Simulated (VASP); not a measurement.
## Te2Mo: single point with PBEsol

System: Te2Mo, a sheet with vacuum.

```
Te Mo
1.0
     3.49100    0.00000    0.00000
    -1.74550    3.02330    0.00000
     0.00000    0.00000   31.04000
Te Mo
2 1
Direct
  0.66667 0.33333 0.22573
  0.66667 0.33333 0.34192
  0.33333 0.66667 0.28383
```

```
Program                : VASP 6.6.1
Task                   : single point
Functional             : PBEsol
Potentials or basis    : VASP PAW PBE potentials, release 64 (Te, Mo_sv)
Cutoff                 : 400 eV
k mesh                 : 12 × 12 × 1
Occupations            : gaussian, width 0.03 eV
Spin                   : no spin polarisation
Dipole correction      : yes
Further INCAR settings : ALGO = Normal; EDIFF = 1e-06; NBANDS = 20; NELMDL = -8
```

* Largest force: 0.033 eV/Å
* Band gap on the k mesh: 1.20 eV

Forces in eV/Å, atoms in the order of the input:
```
Te   0.000  0.000 -0.033
Te   0.000  0.000  0.033
Mo   0.000  0.000  0.000
```

Levels at points of the mesh, in eV from the valence-band top:
| k point | band 10 | band 11 | band 12 | band 13 | band 14 | band 15 | band 16 | band 17 |
| --- | --- | --- | --- | --- | --- | --- | --- | --- |
| (0.00, 0.00, 0.00) | -1.64 | -0.83 | -0.83 | -0.56 | 3.29 | 3.29 | 3.59 | 3.59 |
| (0.50, 0.00, 0.00) | -2.30 | -1.68 | -0.78 | -0.19 | 1.54 | 1.84 | 3.38 | 3.84 |

Wall time 2.5 min on 1 thread of Intel Xeon 8481C (shared host), peak memory 0.38 GiB.

Caveat: the PAW data sets were made with another functional, which shifts forces and pressure a little; spin-orbit coupling is left out, which moves the levels of the heavy elements.
